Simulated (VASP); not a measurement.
As3P2:

```xyz
5
Lattice="4.1270 0.0000 0.0000 -2.0635 3.5741 0.0000 0.0000 0.0000 6.4210" Properties=species:S:1:pos:R:3 pbc="T T T"
P     0.0000    2.3827    1.5731
P     2.0635    1.1914    4.8478
As    0.0000    0.0000    0.0000
As    0.0000    2.3827    4.1415
As    2.0635    1.1914    2.2794
```

- Program: VASP 6.6.1
- Task: relaxation of cell and atoms
- Functional: PBE
- Potentials or basis: VASP PAW PBE potentials, release 64 (P, As)
- Cutoff: 600 eV
- k mesh: 6 × 6 × 4
- Occupations: gaussian, width 0.1 eV
- Spin: no spin polarisation

At the start: pressure 4.5 GPa; volume 18.94 Å³/atom.

Problem. Where does the relaxation end?

Solution. Over 21 steps the energy falls by 51.9 meV/atom and the volume is 19.80 Å³/atom (+4.5 %); space group P-3m1 (No. 164, to 0.1 Å) before and after.

Step by step:
| step | energy change (eV) | largest force (eV/Å) | pressure (GPa) | volume (Å³) |
| --- | --- | --- | --- | --- |
| 1 | 0.0000 | 0.7196 | 4.51 | 94.71 |
| 2 | -0.1160 | 0.2287 | -1.71 | 102.19 |
| 3 | -0.1195 | 0.2963 | -0.88 | 101.02 |
| 4 | -0.1473 | 0.2465 | -0.68 | 100.27 |
| 5 | -0.1865 | 0.2783 | 0.14 | 97.96 |
| 6 | -0.2027 | 0.2076 | -0.07 | 97.91 |
| 7 | -0.2123 | 0.1717 | -0.17 | 97.84 |
| 8 | -0.2182 | 0.1317 | 0.44 | 97.24 |
| 9 | -0.2189 | 0.1120 | 0.72 | 96.99 |
| 10 | -0.2223 | 0.1054 | 0.57 | 97.29 |
| 11 | -0.2290 | 0.0816 | 0.12 | 98.19 |
| 12 | -0.2273 | 0.0466 | -0.72 | 100.02 |
| 13 | -0.2306 | 0.0642 | -0.25 | 98.97 |
| 14 | -0.2367 | 0.0654 | -0.33 | 99.15 |
| 15 | -0.2501 | 0.0546 | -0.54 | 99.67 |
| 16 | -0.2494 | 0.1005 | -0.90 | 100.65 |
| 17 | -0.2550 | 0.0643 | -0.71 | 100.11 |
| 18 | -0.2577 | 0.0677 | 0.41 | 98.65 |
| 19 | -0.2582 | 0.0664 | 0.10 | 99.03 |
| 20 | -0.2590 | 0.0470 | 0.12 | 99.03 |
| 21 | -0.2595 | 0.0170 | 0.16 | 99.02 |

Final structure:
```
P As
1.0
     4.32266    0.00000    0.00000
    -2.16133    3.74353    0.00000
     0.00000    0.00000    6.11919
P As
2 3
Direct
  0.33333 0.66667 0.24988
  0.66667 0.33333 0.75012
  0.00000 0.00000 0.00000
  0.33333 0.66667 0.69129
  0.66667 0.33333 0.30871
```

Caveat: an odd number of electrons without spin polarisation forces a metal; a magnetic or distorted state may lie lower.

Run time: the PBE cell relaxation behind this (5 atoms in its input) needed 14 min on one MPI rank of virtual AMD Turin. Launch command: `mpirun -np 1 vasp_std > vasp.out`. The host was shared, so the time is rough.
